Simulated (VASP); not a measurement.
# W2O (I4/mmm) in VASP: further runs

W2O is run at these levels: PBE; tasks: single point.

Program: VASP 6.6.1. These are calculated values, not measurements. Logs are shortened: lines on timing, memory, paths and dates and some standing lists are left out, and cuts for length are marked.

## Step 1: The cell of the first run

Symmetry: I4/mmm, No. 139, tetragonal system. The conventional cell has a = 4.012 Å, b = 4.012 Å, c = 5.510 Å, α = 90.00°, β = 90.00°, γ = 90.00°. Within 2.9 Å of W (site symmetry mmm) lie 2 O at 2.01 Å and 6 W at 2.75 to 2.84 Å. O (site symmetry 4/mmm) has 4 W at 2.01 Å within 2.7 Å.

The cell was generated, and may not be a known phase.

## Step 2: Single point, PBE

Contents of INCAR:

```
SYSTEM = W2O
ALGO = Normal
EDIFF = 1E-6
ENCUT = 600
GGA = PE
GGA_COMPAT = .FALSE.
ISIF = 2
ISMEAR = 0
LASPH = .TRUE.
LCHARG = .FALSE.
LREAL = .FALSE.
LWAVE = .FALSE.
NBANDS = 24
NELM = 120
PREC = Accurate
SIGMA = 0.2
```

Contents of KPOINTS:

```
k-points
0
G
  6 6 6
  0 0 0
```

Contents of POSCAR:

```
W2O
1.0
   -2.0061493387      2.0061493387      2.7548538604
    2.0061493387     -2.0061493387      2.7548538604
    2.0061493387      2.0061493387     -2.7548538604
W O
2 1
Direct
    0.5000000000      0.0000000000      0.5000000000
    0.0000000000      0.5000000000      0.5000000000
    0.0000000000      0.0000000000      0.0000000000
```

Potentials or basis: VASP PAW PBE potentials, release 64 (W_sv, O).

Command:

```bash
cat potpaw_PBE.64/W_sv/POTCAR potpaw_PBE.64/O/POTCAR > POTCAR
mpirun -np 1 vasp_std > vasp.out
```

OUTCAR:

```text
SYSTEM = W2O
   EDIFF = 1E-6
   ENCUT = 600
   GGA = PE
   ISIF = 2
   ISMEAR = 0
   LASPH = .TRUE.
   LREAL = .FALSE.
   NELM = 120
   PREC = Accurate

 ion  position               nearest neighbor table
   1  0.500  0.000  0.500-   3 2.01   3 2.01   2 2.75   2 2.75   2 2.84   2 2.84   2 2.84   2 2.84

   2  0.000  0.500  0.500-   3 2.01   3 2.01   1 2.75   1 2.75   1 2.84   1 2.84   1 2.84   1 2.84

   3  0.000  0.000  0.000-   1 2.01   2 2.01   2 2.01   1 2.01

  LATTYP: Found a body centered tetragonal cell.
 ALAT       =     4.0122986774
 C/A-ratio  =     1.3732047796

  Lattice vectors:

 A1 = (  -2.0061493387,   2.0061493387,   2.7548538604)
 A2 = (   2.0061493387,  -2.0061493387,   2.7548538604)
 A3 = (   2.0061493387,   2.0061493387,  -2.7548538604)

Analysis of symmetry for initial positions (statically):
=====================================================================
 Subroutine PRICEL returns:
 Original cell was already a primitive cell.

 Routine SETGRP: Setting up the symmetry group for a
 body centered tetragonal supercell.

 Subroutine GETGRP returns: Found 16 space group operations
 (whereof 16 operations were pure point group operations)
 out of a pool of 16 trial point group operations.

The static configuration has the point symmetry D_4h.

Analysis of symmetry for dynamics (positions and initial velocities):
=====================================================================
 Subroutine PRICEL returns:
 Original cell was already a primitive cell.

 Routine SETGRP: Setting up the symmetry group for a
 body centered tetragonal supercell.

 Subroutine GETGRP returns: Found 16 space group operations
 (whereof 16 operations were pure point group operations)
 out of a pool of 16 trial point group operations.

The dynamic configuration has the point symmetry D_4h.

 Subroutine INISYM returns: Found 16 space group operations
 (whereof 16 operations are pure point group operations),
 and found     1 'primitive' translations

----------------------------------------------------------------------------------------

                                     Primitive cell

  volume of cell :      44.3491

  direct lattice vectors                    reciprocal lattice vectors
    -2.006149339  2.006149339  2.754853860     0.000000000  0.249233689  0.181497831
[... 83 lines left out ...]
   LNONCOLLINEAR =      F non collinear calculations
   LSORBIT =      F    spin-orbit coupling
   LASPH  =      T    aspherical Exc in radial PAW
   ENCUT  =  600.0 eV  44.10 Ry    6.64 a.u.   7.90  7.90  7.90*2*pi/ulx,y,z
   NELM   =    120;   NELMIN=  2; NELMDL= -5     # of ELM steps
   EDIFF  = 0.1E-05   stopping-criterion for ELM
   LREAL  =      F    real-space projection
   EDIFFG = 0.1E-04   stopping-criterion for IOM
   NSW    =      0    number of steps for IOM
   IBRION =     -1    ionic relax: 0-MD 1-quasi-New 2-CG
   NFREE  =      0    steps in history (QN), initial steepest desc. (CG)
   ISIF   =      2    stress and relaxation
   ISYM   =      2    0-nonsym 1-usesym 2-fastsym
   POTIM  = 0.5000    time-step for ionic-motion
   TEBEG  =    0.0;   TEEND  =   0.0 temperature during run
   PSTRESS=    0.0 pullay stress
   NELECT =      34.0000    total number of electrons
   NUPDOWN=      -1.0000    fix difference up-down
   EMIN   =  10.00;   EMAX   =-10.00  energy-range for DOS
   EFERMI =   0.00;   METHOD = LEGACY
   ISMEAR =     0;   SIGMA  =   0.20  broadening in eV -4-tet -1-fermi 0-gaus
   EFERMI_NEDOS =   21; number of points for ismear=-14 and -15
   IALGO  =     38    algorithm
   IMIX   =      4    mixing-type and parameters
     AMIX     =   0.40;   BMIX     =  1.00
     AMIX_MAG =   1.60;   BMIX_MAG =  1.00
  volume/ion in A,a.u.               =      14.78        99.76
  Fermi-wavevector in a.u.,A,eV,Ry     =   1.498325  2.831424 30.544789  2.244979
  Thomas-Fermi vector in A             =   2.610099
   LORBIT       =      0    0 simple, 1 ext, 2 COOP (PROOUT), +10 PAW based schemes
   GGA     = PE    functional components
   LHFCALC =     F    Hartree Fock is set to
   AEXX    =    0.0000 exact exchange contribution
   IVDW    =     0    specifies the selected vdW correction
   LEPSILON=     F    determine dielectric tensor
   LRPA    =     F    only Hartree local field effects (RPA)
 non-spin polarized calculation
 Gauss-broadening in eV      SIGMA  =   0.20
  energy-cutoff  :      600.00
  volume of cell :       44.35
 maximum number of plane-waves:      1500
   NGX = 15   NGY = 15   NGZ = 15

 number of electron      34.0000008 magnetization

 Free energy of the ion-electron system (eV)
  ---------------------------------------------------
  ext. energy  EPLUGINS =         0.00000000
  ---------------------------------------------------
  free energy    TOTEN  =       -30.23211192 eV

  energy without entropy =      -30.17896434  energy(sigma->0) =      -30.20553813

 E-fermi :   8.7662     XC(G=0): -12.4670

 val. band max:        8.7464802020   @ k =   0.1667   0.1667   0.1667
 cond. band min:       8.7741495957   @ k =   0.5000   0.3333   0.0000
 fundamental gap:      0.0276693937
 Fermi energy:         8.7662293843

 k-point     1 :       0.0000    0.0000    0.0000
  band No.  band energies     occupation
      1     -65.6284      2.00000
      2     -65.4953      2.00000
      3     -30.2513      2.00000
      4     -30.2513      2.00000
      5     -30.0576      2.00000
      6     -29.4265      2.00000
[... 637 lines left out ...]
     23      13.2199      0.00000
     24      15.7889      0.00000

 [... further k-points ...]

------------------------ aborting loop because EDIFF is reached ----------------------------------------

  FORCE on cell =-STRESS in cart. coord.  units (eV):
  Direction    XX          YY          ZZ          XY          YZ          ZX
  --------------------------------------------------------------------------------------
  -------------------------------------------------------------------------------------
  Total        0.4637007      0.4637007      0.0300013      0.0000000      0.0000000      0.0000000
  in kB       16.7518687     16.7518687      1.0838407      0.0000000      0.0000000      0.0000000
  external PRESSURE =      11.5291927 kB  Pullay stress =       0.0000000 kB

 VOLUME and BASIS-vectors are now :
 -----------------------------------------------------------------------------
  energy-cutoff  :      600.00
  volume of cell :       44.35
      direct lattice vectors                 reciprocal lattice vectors
    -2.006149339  2.006149339  2.754853860     0.000000000  0.249233689  0.181497831
     2.006149339 -2.006149339  2.754853860     0.249233689  0.000000000  0.181497831
     2.006149339  2.006149339 -2.754853860     0.249233689  0.249233689  0.000000000

 POSITION                                       TOTAL-FORCE (eV/Angst)
 -----------------------------------------------------------------------------------
      0.00000      2.00615      0.00000        -0.000000      0.000000     -0.000000
      2.00615      0.00000      0.00000         0.000000     -0.000000     -0.000000
      0.00000      0.00000      0.00000         0.000000     -0.000000      0.000000
 -----------------------------------------------------------------------------------
    total drift:                               -0.000000     -0.000000      0.000000

  FREE ENERGIE OF THE ION-ELECTRON SYSTEM (eV)
  ---------------------------------------------------
  free  energy   TOTEN  =       -30.2321119165 eV

  energy  without entropy=      -30.1789643418  energy(sigma->0) =      -30.20553813
```

OSZICAR:

```text
N       E                     dE             d eps       ncg     rms          rms(c)
DAV:   1     0.386261505558E+03    0.38626E+03   -0.21930E+04  1440   0.176E+03
DAV:   2    -0.153782229606E+02   -0.40164E+03   -0.38831E+03  1632   0.508E+02
DAV:   3    -0.327602281845E+02   -0.17382E+02   -0.16864E+02  1768   0.103E+02
DAV:   4    -0.329827222877E+02   -0.22249E+00   -0.22207E+00  1536   0.125E+01
DAV:   5    -0.329853842978E+02   -0.26620E-02   -0.26619E-02  1736   0.140E+00    0.309E+01
DAV:   6    -0.305010038808E+02    0.24844E+01   -0.10031E+01  1760   0.256E+01    0.116E+01
DAV:   7    -0.302709194868E+02    0.23008E+00   -0.99874E-01  1768   0.723E+00    0.711E+00
DAV:   8    -0.302346676555E+02    0.36252E-01   -0.20000E-01  1576   0.342E+00    0.623E-01
DAV:   9    -0.302321226804E+02    0.25450E-02   -0.15395E-02  1648   0.103E+00    0.419E-01
DAV:  10    -0.302321081776E+02    0.14503E-04   -0.53946E-04  1928   0.223E-01    0.268E-02
DAV:  11    -0.302321096280E+02   -0.14504E-05   -0.43429E-05  1584   0.625E-02    0.123E-02
DAV:  12    -0.302321123708E+02   -0.27428E-05   -0.47624E-06  1368   0.178E-02    0.515E-03
DAV:  13    -0.302321119165E+02    0.45425E-06   -0.49981E-07   768   0.670E-03
   1 F= -.30232112E+02 E0= -.30205538E+02  d E =-.531476E-01
```

stdout:

```text
POSCAR found type information on POSCAR W O
 POSCAR found :  2 types and       3 ions
 scaLAPACK will be used
 LDA part: xc-table for (Slater+PW92), standard interpolation
 POSCAR, INCAR and KPOINTS ok, starting setup
 FFT: planning ... GRIDC
 FFT: planning ... GRID_SOFT
 FFT: planning ... GRID
 WAVECAR not read
 entering main loop
```

Wall time 20 s (1 thread of Intel Xeon 8481C, shared host); peak memory 0.19 GiB.

Results:

```yaml
Free_energy: -30.2321 eV
Pressure: 1.2 GPa
Band_gap_on_the_k_mesh: zero (bands 17 and 18 overlap by 0.98 eV)
```

Caveat: spin-orbit coupling is left out, which moves the levels of the heavy elements.

## Step 3: Single point, PBE

This run uses another cell than the first one, of 13.99 Å³/atom.

Contents of INCAR:

```
PREC     = Accurate       # precision mode
ENCUT    = 600            # plane-wave cutoff, eV
EDIFF    = 1E-6           # SCF threshold, eV
ISMEAR   = 0              # smearing method
SIGMA    = 0.2            # smearing width, eV
LREAL    = F              # projectors in reciprocal space
LASPH    = T              # aspherical terms in the spheres
NELM     = 120            # most SCF steps
ALGO     = Normal         # electronic algorithm
ISIF     = 2              # what is computed and relaxed
LWAVE    = F              # write WAVECAR
LCHARG   = F              # write CHGCAR
GGA      = PE             # functional
NBANDS   = 24             # bands
GGA_COMPAT= F
```

Contents of KPOINTS:

```
Automatic mesh
0
Gamma
  7 7 7
```

Contents of POSCAR:

```
W2O
1.0
   -2.0236414517      2.0236414517      2.5624628978
    2.0236414517     -2.0236414517      2.5624628978
    2.0236414517      2.0236414517     -2.5624628978
W O
2 1
Direct
    0.7500000000      0.2500000000      0.5000000000
    0.2500000000      0.7500000000      0.5000000000
    0.0000000000      0.0000000000      0.0000000000
```

Potentials or basis: VASP PAW PBE potentials, release 64 (W_sv, O).

Command:

```bash
cat potpaw_PBE.64/W_sv/POTCAR potpaw_PBE.64/O/POTCAR > POTCAR
mpirun -np 1 vasp_std > vasp.out
```

OUTCAR:

```text
PREC = Accurate
   ENCUT = 600
   EDIFF = 1E-6
   ISMEAR = 0
   LREAL = F
   LASPH = T
   NELM = 120
   ISIF = 2
   GGA = PE

 ion  position               nearest neighbor table
   1  0.750  0.250  0.500-   3 2.40   3 2.40   3 2.40   3 2.40   2 2.56   2 2.56   2 2.86   2 2.86
                             2 2.86   2 2.86
   2  0.250  0.750  0.500-   3 2.40   3 2.40   3 2.40   3 2.40   1 2.56   1 2.56   1 2.86   1 2.86
                             1 2.86   1 2.86
   3  0.000  0.000  0.000-   1 2.40   2 2.40   1 2.40   2 2.40   1 2.40   2 2.40   1 2.40   2 2.40

  LATTYP: Found a body centered tetragonal cell.
 ALAT       =     4.0472829034
 C/A-ratio  =     1.2662632976

  Lattice vectors:

 A1 = (  -2.0236414517,   2.0236414517,   2.5624628978)
 A2 = (   2.0236414517,  -2.0236414517,   2.5624628978)
 A3 = (   2.0236414517,   2.0236414517,  -2.5624628978)

Analysis of symmetry for initial positions (statically):
=====================================================================
 Subroutine PRICEL returns:
 Original cell was already a primitive cell.

 Routine SETGRP: Setting up the symmetry group for a
 body centered tetragonal supercell.

 Subroutine GETGRP returns: Found 16 space group operations
 (whereof 16 operations were pure point group operations)
 out of a pool of 16 trial point group operations.

The static configuration has the point symmetry D_4h.

Analysis of symmetry for dynamics (positions and initial velocities):
=====================================================================
 Subroutine PRICEL returns:
 Original cell was already a primitive cell.

 Routine SETGRP: Setting up the symmetry group for a
 body centered tetragonal supercell.

 Subroutine GETGRP returns: Found 16 space group operations
 (whereof 16 operations were pure point group operations)
 out of a pool of 16 trial point group operations.

The dynamic configuration has the point symmetry D_4h.
[... 117 lines left out ...]
   EFERMI_NEDOS =   21; number of points for ismear=-14 and -15
   IALGO  =     38    algorithm
   IMIX   =      4    mixing-type and parameters
     AMIX     =   0.40;   BMIX     =  1.00
     AMIX_MAG =   1.60;   BMIX_MAG =  1.00
  volume/ion in A,a.u.               =      13.99        94.42
  Fermi-wavevector in a.u.,A,eV,Ry     =   1.526065  2.883844 31.686240  2.328873
  Thomas-Fermi vector in A             =   2.634149
   LORBIT       =      0    0 simple, 1 ext, 2 COOP (PROOUT), +10 PAW based schemes
   GGA     = PE    functional components
   LHFCALC =     F    Hartree Fock is set to
   AEXX    =    0.0000 exact exchange contribution
   IVDW    =     0    specifies the selected vdW correction
   LEPSILON=     F    determine dielectric tensor
   LRPA    =     F    only Hartree local field effects (RPA)
 non-spin polarized calculation
 Gauss-broadening in eV      SIGMA  =   0.20
  energy-cutoff  :      600.00
  volume of cell :       41.97
 maximum number of plane-waves:      1418
   NGX = 15   NGY = 15   NGZ = 15

 number of electron      33.9999998 magnetization

 Free energy of the ion-electron system (eV)
  ---------------------------------------------------
  ext. energy  EPLUGINS =         0.00000000
  ---------------------------------------------------
  free energy    TOTEN  =       -27.69407528 eV

  energy without entropy =      -27.65221739  energy(sigma->0) =      -27.67314634

 E-fermi :   9.8745     XC(G=0): -12.8685

 val. band max:        9.8602598204   @ k =   0.2857   0.2857   0.1429
 cond. band min:       9.9049481662   @ k =  -0.1429  -0.4286   0.1429
 fundamental gap:      0.0446883457
 Fermi energy:         9.8745040666

 k-point     1 :       0.0000    0.0000    0.0000
  band No.  band energies     occupation
      1     -64.7442      2.00000
      2     -64.5457      2.00000
      3     -29.5341      2.00000
      4     -29.0575      2.00000
      5     -29.0575      2.00000
      6     -28.7260      2.00000
[... 637 lines left out ...]
     23      13.7241      0.00000
     24      17.2721      0.00000

 [... further k-points ...]

------------------------ aborting loop because EDIFF is reached ----------------------------------------

  FORCE on cell =-STRESS in cart. coord.  units (eV):
  Direction    XX          YY          ZZ          XY          YZ          ZX
  --------------------------------------------------------------------------------------
  -------------------------------------------------------------------------------------
  Total        0.1368040      0.1368040      0.2869372      0.0000000      0.0000000      0.0000000
  in kB        5.2218527      5.2218527     10.9524876      0.0000000      0.0000000      0.0000000
  external PRESSURE =       7.1320643 kB  Pullay stress =       0.0000000 kB

 VOLUME and BASIS-vectors are now :
 -----------------------------------------------------------------------------
  energy-cutoff  :      600.00
  volume of cell :       41.97
      direct lattice vectors                 reciprocal lattice vectors
    -2.023641452  2.023641452  2.562462898     0.000000000  0.247079343  0.195124776
     2.023641452 -2.023641452  2.562462898     0.247079343  0.000000000  0.195124776
     2.023641452  2.023641452 -2.562462898     0.247079343  0.247079343  0.000000000

 POSITION                                       TOTAL-FORCE (eV/Angst)
 -----------------------------------------------------------------------------------
     -0.00000      2.02364      1.28123         0.000000     -0.000000      0.000000
      2.02364     -0.00000      1.28123        -0.000000      0.000000      0.000000
      0.00000      0.00000      0.00000        -0.000000      0.000000     -0.000000
 -----------------------------------------------------------------------------------
    total drift:                               -0.000000     -0.000000      0.000000

  FREE ENERGIE OF THE ION-ELECTRON SYSTEM (eV)
  ---------------------------------------------------
  free  energy   TOTEN  =       -27.6940752809 eV

  energy  without entropy=      -27.6522173907  energy(sigma->0) =      -27.67314634
```

stdout:

```text
POSCAR found type information on POSCAR W O
 POSCAR found :  2 types and       3 ions
 scaLAPACK will be used
 LDA part: xc-table for (Slater+PW92), standard interpolation
 POSCAR, INCAR and KPOINTS ok, starting setup
 FFT: planning ... GRIDC
 FFT: planning ... GRID_SOFT
 FFT: planning ... GRID
 WAVECAR not read
 entering main loop
```

Wall time 23 s (1 thread of Intel Xeon 8481C, shared host); peak memory 0.2 GiB.

What came out:

- Free energy: -27.6941 eV
- Pressure: 0.7 GPa
- Band gap on the k mesh: zero (bands 17 and 18 overlap by 0.66 eV)

Stress tensor (GPa, compression positive):
```
0.52 0.00 0.00
0.00 0.52 0.00
0.00 0.00 1.10
```

Levels at points of the mesh, in eV from the Fermi level:
```tsv
k point	band 15	band 16	band 17	band 18	band 19	band 20
(0.00, 0.00, 0.00)	-4.36	-0.19	-0.19	1.30	2.37	3.78
```

Caveat: spin-orbit coupling is left out, which moves the levels of the heavy elements.

The gap in the log of VASP goes by the Fermi energy; the results here count the filled bands.